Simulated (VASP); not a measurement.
Crystal: SnP5.

```
CELL_PARAMETERS angstrom
4.08356 0.00000 0.00000
0.00000 4.08356 0.00000
0.00000 0.00000 7.36893
ATOMIC_POSITIONS crystal
Sn 0.00000 0.00000 0.50000
P 0.50000 0.50000 0.83045
P 0.50000 0.50000 0.16955
P 0.50000 0.50000 0.50000
P 0.00000 0.50000 0.00000
P 0.50000 0.00000 0.00000
```

The cell was generated, and may not be a known phase.

* Program: VASP 6.6.1
* Task: relaxation of cell and atoms
* Functional: PBE
* Potentials or basis: VASP PAW PBE potentials, release 64 (Sn_d, P)
* Cutoff: 500 eV
* k mesh: 10 × 10 × 6
* Occupations: gaussian, width 0.1 eV
* Spin: no spin polarisation

At the start: pressure 0.1 GPa; volume 20.48 Å³/atom.

Problem. Where does the relaxation end?

Solution. Over 12 steps the energy falls by 27.5 meV/atom and the volume is 19.96 Å³/atom (-2.5 %); space group P4/mmm (No. 123, to 0.1 Å) before and after.

Step by step:
```tsv
step	energy change (eV)	largest force (eV/Å)	pressure (GPa)	volume (Å³)
1	0.0000	0.7354	0.05	122.88
2	-0.0468	0.4726	-0.44	123.00
3	-0.0985	0.0744	-1.15	123.26
4	-0.1346	0.1514	-0.52	121.51
5	-0.1538	0.2061	0.11	119.62
6	-0.1557	0.2197	0.38	118.82
7	-0.1632	0.1101	0.01	119.47
8	-0.1640	0.0625	-0.14	119.78
9	-0.1645	0.0293	0.03	119.51
10	-0.1645	0.0189	0.08	119.42
11	-0.1647	0.0121	0.05	119.53
12	-0.1648	0.0014	-0.02	119.77
```

Final structure:
```yaml
crystal:
  lattice:
    - [3.94804, 0.00000, 0.00000]
    - [0.00000, 3.94804, 0.00000]
    - [0.00000, 0.00000, 7.68397]
  atoms:
    - { symbol: Sn, position: [0.00000, 0.00000, 0.50000] }
    - { symbol: P, position: [0.50000, 0.50000, 0.81053] }
    - { symbol: P, position: [0.50000, 0.50000, 0.18947] }
    - { symbol: P, position: [0.50000, 0.50000, 0.50000] }
    - { symbol: P, position: [0.00000, 0.50000, 0.00000] }
    - { symbol: P, position: [0.50000, 0.00000, 0.00000] }
```

Caveat: an odd number of electrons without spin polarisation forces a metal; a magnetic or distorted state may lie lower.

Time and hardware: the PBE cell relaxation behind this (6 atoms in its input) needed 12 min of wall time on one MPI rank of Intel Xeon 6975P-C (Granite Rapids). Launch command: `mpirun -np 1 vasp_std > vasp.out`. The host was shared with other jobs.
